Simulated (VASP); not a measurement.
Write the native input for VASP 6.6.1 that does the following.

* Task: single point
* Functional: PBE
* Potentials or basis: VASP PAW PBE potentials, release 64 (Si)
* Cutoff: 500 eV
* k mesh: 9 × 9 × 9
* Occupations: gaussian, width 0.02 eV
* Spin: no spin polarisation
* Dipole correction: no
* Further INCAR settings: ALGO = Normal; EDIFF = 1e-06; NBANDS = 11

The structure of Si lies in POSCAR:

```
Si
1.0
    3.8938964361      0.0000000000      0.0000000000
   -1.9469482181      3.3722132334      0.0000000000
    1.9469482181     -1.1240710778      3.1489540799
Si
2
Direct
    0.0004044442     -0.0004044442     -0.0012133327
    0.7495955558      0.2504044442      0.7512133327
```

One way to write it, as run:

INCAR

```
SYSTEM = Si
  ALGO = Normal
  EDIFF = 1E-6
  ENCUT = 500
  GGA = PE
  GGA_COMPAT = .False.
  ISIF = 2
  ISMEAR = 0
  LASPH = .True.
  LCHARG = .True.
  LELF = .True.
  LREAL = .False.
  LVHAR = .True.
  LWAVE = .False.
  NBANDS = 11
  NELM = 120
  PREC = Accurate
  SIGMA = 0.02
```

KPOINTS

```
k-points
0
Gamma
  9 9 9
  0 0 0
```

Potentials or basis: VASP PAW PBE potentials, release 64 (Si).

Launch:

```sh
$ cat potpaw_PBE.64/Si/POTCAR > POTCAR
$ mpirun -np 1 vasp_std > vasp.out
```

Results of the run:

```
Pressure               : -1.0 GPa
Band gap on the k mesh : 0.58 eV (least direct gap 2.46 eV)
```

Wall time 33 s on 1 thread of Intel Xeon 8481C (shared host), peak memory 0.16 GiB.
